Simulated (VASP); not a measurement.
A run of VASP 6.6.1 is set up as follows.

File INCAR:

```
SYSTEM = Si
  PREC = Accurate
  ENCUT = 400
  EDIFF = 1E-6
  ISMEAR = 0
  SIGMA = 0.05
  LREAL = .FALSE.
  LASPH = .TRUE.
  NELM = 120
  ALGO = Normal
  ISIF = 2
  LWAVE = .FALSE.
  LCHARG = .FALSE.
  LDIPOL = .TRUE.
  IDIPOL = 3
  DIPOL = 0.5 0.5 0.500
  GGA = PE
  ISYM = 0
  NBANDS = 26
  GGA_COMPAT = .FALSE.
  NELMDL = -8
```

KPOINTS

```
Automatic mesh
0
Gamma
  9 9 1
  0.5 0.5 0
```

Contents of POSCAR:

```
Si
1.0
    3.8679403904      0.0000000000      0.0000000000
   -1.9339701952      3.3497346384      0.0000000000
    0.0000000000      0.0000000000     25.2640203379
Si
8
Direct
    0.3333333333      0.6666666667      0.2968648655
    0.0000000000      0.0000000000      0.3281164247
    0.0000000000      0.0000000000      0.4218711021
    0.6666666667      0.3333333333      0.4531226613
    0.6666666667      0.3333333333      0.5468773387
    0.3333333333      0.6666666667      0.5781288979
    0.3333333333      0.6666666667      0.6718835753
    0.0000000000      0.0000000000      0.7031351345
```

Potentials or basis: VASP PAW PBE potentials, release 64 (Si).

Launch:

```console
$ cat potpaw_PBE.64/Si/POTCAR > POTCAR
$ mpirun -np 1 vasp_std > vasp.out
```

(1) Estimate the largest force.

(2) What does it give for the band gap on the k mesh?

Results:

(1) 0.752 eV/Å.

(2) zero (bands 16 and 17 overlap by 0.17 eV).

Run time: the PBE single point behind this (8 atoms in its input) took 17 min of wall time on one MPI rank of Intel Xeon 8481C. The host was shared with other jobs.
